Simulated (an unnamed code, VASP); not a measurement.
# One calculation of C, two programs

```
C
1.0
     0.00000    2.12644    3.55841
     1.22808    0.00000    3.55841
     1.22808    2.12644    0.00000
C
2
Direct
  0.16667 0.83333 0.16667
  0.83333 0.16667 0.83333
```

Alike in both runs: functional r2SCAN; k mesh 21 × 21 × 21; occupations fermi-dirac, width 0.05 eV; no spin polarisation.

The unnamed code relaxed the structure, and its values are those at the end. VASP's run is a single point on that final structure, the one shown.

```csv
,VASP,unnamed code
version,VASP 6.6.1,unnamed code
potentials or method,"VASP PAW PBE potentials, release 64 (C), cutoff 660 eV","plane waves, PAW"
valence electrons in the cell,8,8
```

```csv
,VASP,unnamed code,unnamed code less VASP
pressure (GPa),0.0,0.0,-0.07
```

VASP's potentials were made for PBE, not for r2SCAN. The functional is the same, so the differences come from potentials, cutoffs and numerics.
